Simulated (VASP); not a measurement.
# BaTiGe (P4/nmm) in VASP: single point with PBE

Aim: the single point of BaTiGe with PBE.

Everything below comes from runs of VASP 6.6.1. Logs are shortened: lines on timing, memory, paths and dates and some standing lists are left out, and cuts for length are marked.

## Step 1: The cell of the first run

It takes space group P4/nmm (No. 129, tetragonal). Conventional cell: a = 4.239 Å, b = 4.239 Å, c = 7.978 Å, α = 90.00°, β = 90.00°, γ = 90.00°. Ge (site symmetry 4mm) has 4 Ti at 2.63 Å and 5 Ba at 3.29 to 3.51 Å within 3.6 Å. Ba (site symmetry 4mm) has 6 Ge at 3.29 to 4.47 Å and 4 Ti at 3.60 Å and 8 Ba at 3.69 to 4.24 Å within 4.5 Å. Within 3.7 Å of Ti (site symmetry -4m2) lie 4 Ge at 2.63 Å and 4 Ti at 3.00 Å and 4 Ba at 3.60 Å.

## Step 2: Single point, PBE

The input, INCAR:

```
SYSTEM = BaTiGe
  ALGO = Normal
  EDIFF = 1E-6
  ENCUT = 500
  GGA = PE
  GGA_COMPAT = .FALSE.
  ISIF = 2
  ISMEAR = 1
  LASPH = .TRUE.
  LCHARG = .FALSE.
  LREAL = .FALSE.
  LWAVE = .FALSE.
  NBANDS = 45
  NELM = 120
  PREC = Accurate
  SIGMA = 0.0452
```

The input, KPOINTS:

```
k-points
0
G
  6 6 4
  0 0 0
```

The input, POSCAR:

```
BaTiGe
1.0
    4.2386460000      0.0000000000      0.0000000000
    0.0000000000      4.2386460000      0.0000000000
    0.0000000000      0.0000000000      7.9779450000
Ge Ba Ti
2 2 2
Direct
    0.2500000000      0.2500000000      0.1945066464
    0.7500000000      0.7500000000      0.8054933536
    0.2500000000      0.2500000000      0.6345083250
    0.7500000000      0.7500000000      0.3654916750
    0.7500000000      0.2500000000      0.0000000000
    0.2500000000      0.7500000000      0.0000000000
```

Potentials or basis: VASP PAW PBE potentials, release 64 (Ge_d, Ba_sv, Ti_sv).

Launch:

```
cat potpaw_PBE.64/Ge_d/POTCAR potpaw_PBE.64/Ba_sv/POTCAR potpaw_PBE.64/Ti_sv/POTCAR > POTCAR
mpirun -np 1 vasp_std > vasp.out
```

OUTCAR:

```text
SYSTEM = BaTiGe
   EDIFF = 1E-6
   ENCUT = 500
   GGA = PE
   ISIF = 2
   ISMEAR = 1
   LASPH = .TRUE.
   LREAL = .FALSE.
   NELM = 120
   PREC = Accurate

 ion  position               nearest neighbor table
   1  0.250  0.250  0.195-   5 2.63   6 2.63   6 2.63   5 2.63   4 3.29   4 3.29   4 3.29   4 3.29
                             3 3.51
   2  0.750  0.750  0.805-   5 2.63   6 2.63   5 2.63   6 2.63   3 3.29   3 3.29   3 3.29   3 3.29
                             4 3.51
   3  0.250  0.250  0.635-   2 3.29   2 3.29   2 3.29   2 3.29   1 3.51   6 3.60   6 3.60   5 3.60
                             5 3.60   4 3.69   4 3.69   4 3.69   4 3.69
   4  0.750  0.750  0.365-   1 3.29   1 3.29   1 3.29   1 3.29   2 3.51   5 3.60   6 3.60   6 3.60
                             5 3.60   3 3.69   3 3.69   3 3.69   3 3.69
   5  0.750  0.250  0.000-   1 2.63   2 2.63   2 2.63   1 2.63   3 3.60   4 3.60   4 3.60   3 3.60

   6  0.250  0.750  0.000-   1 2.63   2 2.63   1 2.63   2 2.63   3 3.60   3 3.60   4 3.60   4 3.60

  LATTYP: Found a simple tetragonal cell.
 ALAT       =     4.2386460000
 C/A-ratio  =     1.8821918603

  Lattice vectors:

 A1 = (   4.2386460000,   0.0000000000,   0.0000000000)
 A2 = (   0.0000000000,   4.2386460000,   0.0000000000)
 A3 = (   0.0000000000,   0.0000000000,   7.9779450000)

Analysis of symmetry for initial positions (statically):
=====================================================================
 Subroutine PRICEL returns:
 Original cell was already a primitive cell.

 Routine SETGRP: Setting up the symmetry group for a
 simple tetragonal supercell.

 Subroutine GETGRP returns: Found 16 space group operations
 (whereof  4 operations were pure point group operations)
 out of a pool of 16 trial point group operations.

The static configuration has the point symmetry C_2h.
 The point group associated with its full space group is D_4h.

Analysis of symmetry for dynamics (positions and initial velocities):
=====================================================================
 Subroutine PRICEL returns:
 Original cell was already a primitive cell.

 Routine SETGRP: Setting up the symmetry group for a
 simple tetragonal supercell.

 Subroutine GETGRP returns: Found 16 space group operations
 (whereof  4 operations were pure point group operations)
 out of a pool of 16 trial point group operations.

The dynamic configuration has the point symmetry C_2h.
 The point group associated with its full space group is D_4h.

 Subroutine INISYM returns: Found 16 space group operations
 (whereof  4 operations are pure point group operations),
 and found     1 'primitive' translations

----------------------------------------------------------------------------------------

                                     Primitive cell

  volume of cell :     143.3327

  direct lattice vectors                    reciprocal lattice vectors
     4.238646000  0.000000000  0.000000000     0.235924397  0.000000000  0.000000000
     0.000000000  4.238646000  0.000000000     0.000000000  0.235924397  0.000000000
     0.000000000  0.000000000  7.977945000     0.000000000  0.000000000  0.125345562

  length of vectors
     4.238646000  4.238646000  7.977945000     0.235924397  0.235924397  0.125345562

  position of ions in fractional coordinates (direct lattice)
     0.250000000  0.250000000  0.194506646
     0.750000000  0.750000000  0.805493354
     0.250000000  0.250000000  0.634508325
     0.750000000  0.750000000  0.365491675
     0.750000000  0.250000000  0.000000000
     0.250000000  0.750000000  0.000000000

  ion indices of the primitive-cell ions
   primitive index   ion index
                 1           1
                 2           2
                 3           3
                 4           4
                 5           5
                 6           6

----------------------------------------------------------------------------------------

 KPOINTS: k-points

Automatic generation of k-mesh.
 Grid dimensions read from file:
 generate k-points for:    6    6    4

 Generating k-lattice:

  Cartesian coordinates                     Fractional coordinates (reciprocal lattice)
     0.039320733  0.000000000  0.000000000     0.166666667  0.000000000  0.000000000
     0.000000000  0.039320733  0.000000000     0.000000000  0.166666667  0.000000000
     0.000000000  0.000000000  0.031336391     0.000000000  0.000000000  0.250000000

  Length of vectors
     0.039320733  0.039320733  0.031336391

  Shift w.r.t. Gamma in fractional coordinates (k-lattice)
     0.000000000  0.000000000  0.000000000

 Subroutine IBZKPT returns following result:
 ===========================================

 Found     30 irreducible k-points:

 Following reciprocal coordinates:
            Coordinates               Weight
  0.000000  0.000000  0.000000      1.000000
  0.166667  0.000000  0.000000      4.000000
  0.333333  0.000000  0.000000      4.000000
  0.500000  0.000000  0.000000      2.000000
  0.166667  0.166667  0.000000      4.000000
  0.333333  0.166667  0.000000      8.000000
[... 16 lines left out ...]
  0.333333  0.000000  0.500000      4.000000
  0.500000  0.000000  0.500000      2.000000
 [... further k-points ...]
   k-points           NKPTS =     30   k-points in BZ     NKDIM =     30   number of bands    NBANDS=     45
   number of dos      NEDOS =    301   number of ions     NIONS =      6
   total plane-waves  NPLWV =  61440
   dimension x,y,z NGX =    32 NGY =   32 NGZ =   60
   dimension x,y,z NGXF=    64 NGYF=   64 NGZF=  120
   ions per type =               2   2   2
   NGX,Y,Z   is equivalent  to a cutoff of  12.55, 12.55, 12.50 a.u.
   NGXF,Y,Z  is equivalent  to a cutoff of  25.10, 25.10, 25.01 a.u.
 SYSTEM =  BaTiGe
   PREC   = accura    normal or accurate (medium, high low for compatibility)
   ISTART =      0    job   : 0-new  1-cont  2-samecut
   ICHARG =      2    charge: 1-file 2-atom 10-const
   ISPIN  =      1    spin polarized calculation?
   LNONCOLLINEAR =      F non collinear calculations
   LSORBIT =      F    spin-orbit coupling
   LASPH  =      T    aspherical Exc in radial PAW
   ENCUT  =  500.0 eV  36.75 Ry    6.06 a.u.   7.73  7.73 14.55*2*pi/ulx,y,z
   NELM   =    120;   NELMIN=  2; NELMDL= -5     # of ELM steps
   EDIFF  = 0.1E-05   stopping-criterion for ELM
   LREAL  =      F    real-space projection
   EDIFFG = 0.1E-04   stopping-criterion for IOM
   NSW    =      0    number of steps for IOM
   IBRION =     -1    ionic relax: 0-MD 1-quasi-New 2-CG
   NFREE  =      0    steps in history (QN), initial steepest desc. (CG)
   ISIF   =      2    stress and relaxation
   ISYM   =      2    0-nonsym 1-usesym 2-fastsym
   POTIM  = 0.5000    time-step for ionic-motion
   TEBEG  =    0.0;   TEEND  =   0.0 temperature during run
   PSTRESS=    0.0 pullay stress
   NELECT =      72.0000    total number of electrons
   NUPDOWN=      -1.0000    fix difference up-down
   EMIN   =  10.00;   EMAX   =-10.00  energy-range for DOS
   EFERMI =   0.00;   METHOD = LEGACY
   ISMEAR =     1;   SIGMA  =   0.05  broadening in eV -4-tet -1-fermi 0-gaus
   EFERMI_NEDOS =   21; number of points for ismear=-14 and -15
   IALGO  =     38    algorithm
   IMIX   =      4    mixing-type and parameters
     AMIX     =   0.40;   BMIX     =  1.00
     AMIX_MAG =   1.60;   BMIX_MAG =  1.00
  volume/ion in A,a.u.               =      23.89       161.21
  Fermi-wavevector in a.u.,A,eV,Ry     =   1.301379  2.459250 23.042664  1.693588
  Thomas-Fermi vector in A             =   2.432517
   LORBIT       =      0    0 simple, 1 ext, 2 COOP (PROOUT), +10 PAW based schemes
   GGA     = PE    functional components
   LHFCALC =     F    Hartree Fock is set to
   AEXX    =    0.0000 exact exchange contribution
   IVDW    =     0    specifies the selected vdW correction
   LEPSILON=     F    determine dielectric tensor
   LRPA    =     F    only Hartree local field effects (RPA)
 non-spin polarized calculation
 Methfessel and Paxton  Order N= 1 SIGMA  =   0.05
  energy-cutoff  :      500.00
  volume of cell :      143.33
 maximum number of plane-waves:      3660
 NGX is ok and might be reduce to    32

 number of electron      71.9999994 magnetization

 Free energy of the ion-electron system (eV)
  ---------------------------------------------------
  ext. energy  EPLUGINS =         0.00000000
  ---------------------------------------------------
  free energy    TOTEN  =       -30.46329246 eV

  energy without entropy =      -30.46393137  energy(sigma->0) =      -30.46350543

 E-fermi :   5.6005     XC(G=0): -10.3721

 val. band max:        5.5938512021   @ k =   0.5000   0.3333   0.5000
 cond. band min:       5.6757058831   @ k =   0.5000   0.3333   0.2500
 fundamental gap:      0.0818546809
 Fermi energy:         5.6004656140

 k-point     1 :       0.0000    0.0000    0.0000
  band No.  band energies     occupation
      1     -51.2573      2.00000
      2     -51.2004      2.00000
      3     -27.6428      2.00000
      4     -27.5788      2.00000
      5     -27.5617      2.00000
      6     -27.5617      2.00000
[... 37 lines left out ...]
     44       8.1831      0.00000
     45       8.9650      0.00000

 k-point     2 :       0.1667    0.0000    0.0000
  band No.  band energies     occupation
      1     -51.2535      2.00000
      2     -51.2041      2.00000
      3     -27.6383      2.00000
      4     -27.5828      2.00000
      5     -27.5476      2.00000
      6     -27.5458      2.00000
[... 37 lines left out ...]
     44       7.9429      0.00000
     45       8.1103      0.00000

 k-point     3 :       0.3333    0.0000    0.0000
  band No.  band energies     occupation
      1     -51.2430      2.00000
      2     -51.2145      2.00000
      3     -27.6261      2.00000
      4     -27.5940      2.00000
      5     -27.5076      2.00000
      6     -27.5022      2.00000
[... 997 lines left out ...]
     44       7.4995      0.00000
     45       7.9087      0.00000

 k-point    24 :       0.5000    0.0000    0.5000
  band No.  band energies     occupation
      1     -51.2287      2.00000
      2     -51.2287      2.00000
      3     -27.6098      2.00000
      4     -27.6098      2.00000
      5     -27.4497      2.00000
      6     -27.4497      2.00000
[... 37 lines left out ...]
     44       7.0537      0.00000
     45       7.6903      0.00000

 [... further k-points ...]

------------------------ aborting loop because EDIFF is reached ----------------------------------------

  FORCE on cell =-STRESS in cart. coord.  units (eV):
  Direction    XX          YY          ZZ          XY          YZ          ZX
  --------------------------------------------------------------------------------------
  -------------------------------------------------------------------------------------
  Total        5.2749052      5.2749052      4.9717020      0.0000000      0.0000000      0.0000000
  in kB       58.9630458     58.9630458     55.5738319      0.0000000      0.0000000      0.0000000
  external PRESSURE =      57.8333078 kB  Pullay stress =       0.0000000 kB

 VOLUME and BASIS-vectors are now :
 -----------------------------------------------------------------------------
  energy-cutoff  :      500.00
  volume of cell :      143.33
      direct lattice vectors                 reciprocal lattice vectors
     4.238646000  0.000000000  0.000000000     0.235924397  0.000000000  0.000000000
     0.000000000  4.238646000  0.000000000     0.000000000  0.235924397  0.000000000
     0.000000000  0.000000000  7.977945000     0.000000000  0.000000000  0.125345562

 POSITION                                       TOTAL-FORCE (eV/Angst)
 -----------------------------------------------------------------------------------
      1.05966      1.05966      1.55176         0.000000      0.000000     -0.049663
      3.17898      3.17898      6.42618         0.000000      0.000000      0.049663
      1.05966      1.05966      5.06207         0.000000      0.000000      0.016616
      3.17898      3.17898      2.91587         0.000000      0.000000     -0.016616
      3.17898      1.05966      0.00000        -0.000000      0.000000      0.000000
      1.05966      3.17898      0.00000         0.000000     -0.000000      0.000000
 -----------------------------------------------------------------------------------
    total drift:                                0.000000     -0.000000     -0.000000

  FREE ENERGIE OF THE ION-ELECTRON SYSTEM (eV)
  ---------------------------------------------------
  free  energy   TOTEN  =       -30.4632924642 eV

  energy  without entropy=      -30.4639313691  energy(sigma->0) =      -30.46350543
```

Run time: 3.4 min. Hardware: 1 thread of Intel Xeon 8481C, shared host; peak memory 0.34 GiB.

What came out:

```yaml
Free_energy: -30.4633 eV
Pressure: 5.8 GPa
Largest_force: 0.050 eV/Å
Band_gap_on_the_k_mesh: zero (bands 36 and 37 overlap by 0.81 eV)
```

Forces in eV/Å, atoms in the order of the input:
```
Ge   0.000  0.000 -0.050
Ge   0.000  0.000  0.050
Ba   0.000  0.000  0.017
Ba   0.000  0.000 -0.017
Ti   0.000  0.000  0.000
Ti   0.000  0.000  0.000
```

Stress tensor (GPa, compression positive):
```
5.90 0.00 0.00
0.00 5.90 0.00
0.00 0.00 5.56
```

Levels at points of the mesh, in eV from the Fermi level:
```tsv
k point	band 32	band 33	band 34	band 35	band 36	band 37	band 38	band 39	band 40	band 41
(0.00, 0.00, 0.00)	-1.75	-1.04	-0.70	-0.49	-0.49	-0.45	0.75	1.52	1.61	1.61
(0.50, 0.00, 0.00)	-1.48	-1.47	-1.47	-0.02	-0.02	0.36	0.36	0.43	0.43	1.16
(0.50, 0.50, 0.00)	-1.62	-1.38	-1.38	-0.43	-0.43	-0.06	-0.06	1.38	1.38	1.71
(0.00, 0.00, 0.50)	-1.71	-0.74	-0.70	-0.61	-0.61	0.14	0.32	0.76	1.81	1.81
(0.50, 0.00, 0.50)	-1.78	-1.44	-1.44	0.36	0.36	0.42	0.42	1.09	1.09	1.31
(0.50, 0.50, 0.50)	-1.88	-1.42	-1.42	-0.23	-0.23	-0.05	-0.05	1.07	1.07	1.87
```

Caveat: the cell stands under pressure; spin-orbit coupling is left out, which moves the levels of the heavy elements.

The gap in the log of VASP goes by the Fermi energy; the results here count the filled bands.